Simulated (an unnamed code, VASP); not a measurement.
Hg in VASP and in the unnamed code

```
Hg
1.0
     3.50924    0.00000    0.00000
    -1.75462    3.03909    0.00000
     0.00000    0.00000    5.34022
Hg
2
Direct
  0.66667 0.33333 0.75000
  0.33333 0.66667 0.25000
```

Alike in both runs: task single point; functional PBEsol; k mesh 18 × 18 × 10; occupations gaussian, width 0.15 eV; no spin polarisation.

```csv
,VASP,unnamed code
version,VASP 6.6.1,unnamed code
potentials or method,"VASP PAW PBE potentials, release 64 (Hg)","scalar-relativistic, plane waves, PAW"
plane-wave cutoff (eV),520,420
valence electrons in the cell,24,40
```

The unnamed code gave:

| Quantity | Value |
| --- | --- |
| gap on the k mesh at the Fermi level (eV) | none |
| pressure (GPa) | -2.5 |

Problem. Estimate VASP's values.

Solution. gap on the k mesh at the Fermi level (eV): none; pressure (GPa): -2.4.

VASP's potentials were made for PBE, not for PBEsol. A gap of «none» marks a metal or a gap that the smearing closes. With one functional, cell and mesh, what is left measures potentials, basis and numerics. VASP's potentials hold 24 valence electrons a cell and the unnamed code's 40, so a difference there can come from the potentials and not from the codes.

Neither program's run includes spin-orbit coupling.
